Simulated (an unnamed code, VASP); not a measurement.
**Pt: VASP beside the unnamed code**

```
Pt
1.0
     0.00000    1.94679    1.94679
     1.94679    0.00000    1.94679
     1.94679    1.94679    0.00000
Pt
1
Direct
  0.00000 0.00000 0.00000
```

Alike in both runs: functional LDA; k mesh 18 × 18 × 18; occupations gaussian, width 0.1 eV; no spin polarisation.

The unnamed code relaxed the structure, and its values are those at the end. VASP's run is a single point on that final structure, the one shown.

|  | VASP | unnamed code |
| --- | --- | --- |
| version | VASP 6.6.1 | unnamed code |
| potentials or method | VASP PAW LDA potentials, release 64 (Pt) | scalar-relativistic, plane waves, PAW |
| plane-wave cutoff (eV) | 500 | 420 |
| valence electrons in the cell | 10 | 18 |

VASP gave:

| Item | Value |
| --- | --- |
| gap on the k mesh at the Fermi level (eV) | none |
| pressure (GPa) | 0.8 |

**Question.** Which values does the unnamed code return?

**Answer.** gap on the k mesh at the Fermi level (eV): none; pressure (GPa): 0.0.

The unnamed code warns that its potentials were made for another functional, while VASP's fit it. LDA's correlation is that of Perdew and Zunger in VASP and of Perdew and Wang (1992) in the unnamed code. A gap of «none» marks a metal or a gap that the smearing closes. VASP's potentials hold 10 valence electrons a cell and the unnamed code's 18, so a difference there can come from the potentials and not from the codes.

Spin-orbit coupling is off throughout.

Run times:

- unnamed code: 2.2 s of wall time on 4 threads of an Intel Xeon 6975P-C (Granite Rapids), started by `dft run input.yaml --threads 4 --pin off --max-ram 10240MiB --backend cpu --events-out ev --progress --plain --runs-dir out`.

Each time is that of a single run on a shared host, so it is rough. The unnamed code's time covers its whole relaxation, of 6 steps. The unnamed code was a development build. These times show the scale of the cost.
